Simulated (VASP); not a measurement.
Input of a VASP 6.6.1 run:

INCAR

```
  PREC = Accurate
  ENCUT = 600
  EDIFF = 1E-6
  ISMEAR = -1
  SIGMA = 0.1
  LREAL = False
  LASPH = True
  NELM = 120
  ALGO = Normal
  ISIF = 2
  LWAVE = False
  LCHARG = False
  GGA = PE
  NBANDS = 48
  ISYM = 0
  GGA_COMPAT = False
```

KPOINTS

```
Automatic mesh
0
Gamma
  4 4 4
```

File POSCAR:

```
MnNi2Cl6
1.0
    0.0000000000      4.4947490000      4.4947490000
    4.4947490000      0.0000000000      4.4947490000
    4.4947490000      4.4947490000      0.0000000000
Cl Ni Mn
6 2 1
Direct
    0.7640000000      0.2360000000      0.2360000000
    0.2360000000      0.7640000000      0.2360000000
    0.2360000000      0.7640000000      0.7640000000
    0.7640000000      0.2360000000      0.7640000000
    0.2360000000      0.2360000000      0.7640000000
    0.7640000000      0.7640000000      0.2360000000
    0.2500000000      0.2500000000      0.2500000000
    0.7500000000      0.7500000000      0.7500000000
    0.0000000000      0.0000000000      0.0000000000
```

Potentials or basis: VASP PAW PBE potentials, release 64 (Cl, Ni, Mn_pv).

The run is started by

```console
$ cat potpaw_PBE.64/Cl/POTCAR potpaw_PBE.64/Ni/POTCAR potpaw_PBE.64/Mn_pv/POTCAR > POTCAR
$ mpirun -np 1 vasp_std > vasp.out
```

**Question.** Estimate the pressure.

**Answer.** 5.6 GPa.

**Question.** Estimate the largest force.

**Answer.** 1.875 eV/Å.

**Question.** Predict the band gap on the k mesh.

**Answer.** Zero (an odd number of electrons rules out a gap without spin polarisation).

Forces on the atoms (eV/Å):
```
Cl   1.875  0.000  0.000
Cl   0.000  1.875  0.000
Cl  -1.875  0.000  0.000
Cl   0.000 -1.875  0.000
Cl   0.000  0.000  1.875
Cl   0.000  0.000 -1.875
Ni   0.000  0.000  0.000
Ni   0.000  0.000  0.000
Mn   0.000  0.000  0.000
```

Caveat: the cell stands under pressure; an odd number of electrons without spin polarisation forces a metal; a magnetic or distorted state may lie lower; the run has no spin polarisation; semilocal functionals often make such compounds metallic where correlation or magnetic order opens a gap, which also shifts bond lengths. With open d or f shells a metallic result of PBE can be an artefact of self-interaction; +U or a hybrid may open a gap.

Timing: the PBE single point behind this (9 atoms in its input) needed 11 min of wall time on one MPI rank of Intel Xeon 6975P-C (Granite Rapids). The host was shared with other jobs, which can slow a run.
